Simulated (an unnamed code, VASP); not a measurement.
## One calculation of NaAg2I3, two programs

```xyz
6
Lattice="7.8566 0.0000 0.0000 -3.9283 6.8040 0.0000 0.0000 0.0000 4.2107" Properties=species:S:1:pos:R:3 pbc="T T T"
Na    0.0000    0.0000    2.1053
Ag    0.0000    4.5360    0.0000
Ag    3.9283    2.2680    0.0000
I     3.9283    0.0000    2.1053
I    -1.9642    3.4020    2.1053
I     1.9642    3.4020    2.1053
```

Alike in both runs: functional PBE; k mesh 6 × 6 × 8; occupations gaussian, width 0.01 eV; no spin polarisation.

The unnamed code relaxed the structure, and its values are those at the end. VASP's run is a single point on that final structure, the one shown.

|  | VASP | unnamed code |
| --- | --- | --- |
| version | VASP 6.6.1 | unnamed code |
| potentials or method | VASP PAW PBE potentials, release 64 (Na_pv, Ag, I) | scalar-relativistic, plane waves, PAW |
| plane-wave cutoff (eV) | 520 | 420 |
| valence electrons in the cell | 50 | 98 |

|  | VASP | unnamed code | unnamed code less VASP |
| --- | --- | --- | --- |
| gap on the k mesh at the Fermi level (eV) | 0.11 | 0.11 | 0.000 |
| least direct gap on the mesh (eV) | 0.11 | 0.11 | 0.000 |
| pressure (GPa) | 0.0 | 0.0 | +0.03 |

With one functional, cell and mesh, what is left measures potentials, basis and numerics. VASP's potentials hold 50 valence electrons a cell and the unnamed code's 98, so a difference there can come from the potentials and not from the codes.

Neither program's run includes spin-orbit coupling.

How long it took:

|  | unnamed code | VASP |
| --- | --- | --- |
| wall time | 65 s | not given |
| run on | 1 thread | 1 core |
| processor | Arm Neoverse V2 | virtual AMD Turin |
| launch command | `dft run input.yaml --threads 1 --pin off --max-ram 2560MiB --backend cpu --events-out ev --progress --plain --runs-dir out` | `mpirun -np 1 vasp_std > vasp.out` |

Each time is that of a single run on a shared host, so it is rough. The unnamed code's time covers its whole relaxation, of 3 steps. The unnamed code was a development build.
